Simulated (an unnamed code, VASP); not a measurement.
**Two plane-wave programs on Al4SbP3**

File INCAR:

```
PREC = Accurate ; ENCUT = 520
EDIFF = 1E-6 ; ISMEAR = 0
SIGMA = 0.01 ; LREAL = F
LASPH = T ; NELM = 100
ALGO = Normal ; ISIF = 2
LWAVE = F ; LCHARG = F
GGA = PE ; NBANDS = 26
```

KPOINTS

```
regular mesh
0
Gamma
  6 6 2
```

POSCAR

```
Al4SbP3
1.0
    3.9795558607      0.0000000000      0.0000000000
    0.0000000000      3.9795558607      0.0000000000
    0.0000000000      0.0000000000     11.2326423927
P Al Sb
3 4 1
Direct
    0.0000000000      0.0000000000      0.2347868016
    0.5000000000      0.5000000000      0.0000000000
    0.0000000000      0.0000000000      0.7652131984
    0.0000000000      0.5000000000      0.1172531531
    0.5000000000      0.0000000000      0.8827468469
    0.0000000000      0.5000000000      0.6473958935
    0.5000000000      0.0000000000      0.3526041065
    0.5000000000      0.5000000000      0.5000000000
```

Input for the unnamed code:

```yaml
crystal:
  lattice:
    - [3.9795558607, 0.0, 0.0]
    - [0.0, 3.9795558607, 0.0]
    - [0.0, 0.0, 11.2326423927]
  atoms:
    - { symbol: P, position: [0.0, 0.0, 0.2347868016] }
    - { symbol: Al, position: [0.0, 0.5, 0.1172531531] }
    - { symbol: P, position: [0.5, 0.5, 0.0] }
    - { symbol: Al, position: [0.5, 0.0, 0.8827468469] }
    - { symbol: P, position: [0.0, 0.0, 0.7652131984] }
    - { symbol: Al, position: [0.0, 0.5, 0.6473958935] }
    - { symbol: Sb, position: [0.5, 0.5, 0.5] }
    - { symbol: Al, position: [0.5, 0.0, 0.3526041065] }
kpoints:
  mp_grid: { grid: [6, 6, 2] }
hamiltonian:
  xc: pbe
scf:
  occupations: { method: fixed }
  n_extra_bands: 6
output:
  forces: true
  stress: true
  eigenvalues: true
```

Alike in both runs: task single point; functional PBE; k mesh 6 × 6 × 2; no spin polarisation.

```csv
,VASP,unnamed code
version,VASP 6.6.1,unnamed code
potentials or method,"VASP PAW PBE potentials, release 64 (P, Al, Sb)","plane waves, PAW"
plane-wave cutoff (eV),520,420
occupations,"gaussian, width 0.01 eV",fixed
valence electrons in the cell,32,42
```

```csv
,VASP,unnamed code,unnamed code less VASP
gap on the k mesh at the Fermi level (eV),0.66,0.67,+0.006
pressure (GPa),2.4,2.4,-0.04
rms of the force components (eV/Å),0.025,0.011,-0.0138
```

VASP's potentials hold 32 valence electrons a cell and the unnamed code's 42, so a difference there can come from the potentials and not from the codes.

Neither program's run includes spin-orbit coupling.

How long it took:

|  | unnamed code | VASP |
| --- | --- | --- |
| wall time | 4.8 s | not given |
| run on | 2 threads | 1 core |
| processor | Arm Neoverse V2 | Intel Xeon Platinum 8259CL (Skylake/Cascade Lake) |
| launch command | `dft run input.yaml --threads 2 --pin off --max-ram 3686MiB --backend cpu --events-out ev --progress --plain --runs-dir out` | `mpirun -np 1 vasp_std > vasp.out` |

Each time is that of a single run on a shared host, so it is rough. A time includes anything else that the run computed. The unnamed code was a development build.
